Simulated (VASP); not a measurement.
Wanted: the native input for a VASP 6.6.1 run.

* Task: single point
* Functional: PBE
* Dispersion: D3(BJ)
* Potentials or basis: VASP PAW PBE potentials, release 64 (Mg, O, N)
* Cutoff: 520 eV
* k mesh: 9 × 9 × 1
* Occupations: gaussian, width 0.05 eV
* Spin: no spin polarisation
* Dipole correction: yes
* Further INCAR settings: ALGO = Normal; EDIFF = 1e-06; NBANDS = 17; NELMDL = -8

The structure of MgN2O lies in POSCAR:

```
MgN2O
1.0
    3.2945171183      0.0000000000      0.0000000000
   -1.6472585592      2.8531355176      0.0000000000
    0.0000000000      0.0000000000     18.8000000000
Mg O N
1 1 2
Direct
    0.3333333333      0.6666666667      0.2127659574
    0.6666666667      0.3333333333      0.2127659574
    0.6666666667      0.8333333333      0.3776595745
    0.6666666667      0.8333333333      0.4361702128
```

One way to write it, as run:

INCAR

```
PREC     = Accurate       # precision mode
ENCUT    = 520            # plane-wave cutoff, eV
EDIFF    = 1E-6           # SCF threshold, eV
ISMEAR   = 0              # smearing method
SIGMA    = 0.05           # smearing width, eV
LREAL    = False          # projectors in reciprocal space
LASPH    = True           # aspherical terms in the spheres
NELM     = 120            # most SCF steps
ALGO     = Normal         # electronic algorithm
ISIF     = 2              # what is computed and relaxed
LWAVE    = False          # write WAVECAR
LCHARG   = False          # write CHGCAR
LDIPOL   = True         
IDIPOL   = 3            
DIPOL    = 0.5 0.5 0.310
GGA      = PE             # functional
IVDW     = 12             # dispersion correction
NBANDS   = 17             # bands
GGA_COMPAT= False        
NELMDL   = -8
```

KPOINTS

```
regular mesh
0
Gamma
  9 9 1
```

Potentials or basis: VASP PAW PBE potentials, release 64 (Mg, O, N).

Launch:

```console
$ cat potpaw_PBE.64/Mg/POTCAR potpaw_PBE.64/O/POTCAR potpaw_PBE.64/N/POTCAR > POTCAR
$ mpirun -np 1 vasp_std > vasp.out
```

It gave:

The largest force is 2.117 eV/Å and the band gap on the k mesh is 2.15 eV (least direct gap 2.22 eV). The dispersion energy per atom is -0.085 eV.

Caveat: the standard files for N, O and F lose accuracy on very short bonds.

Wall time 2.5 min on 1 thread of Intel Xeon 8481C (shared host), peak memory 0.37 GiB.
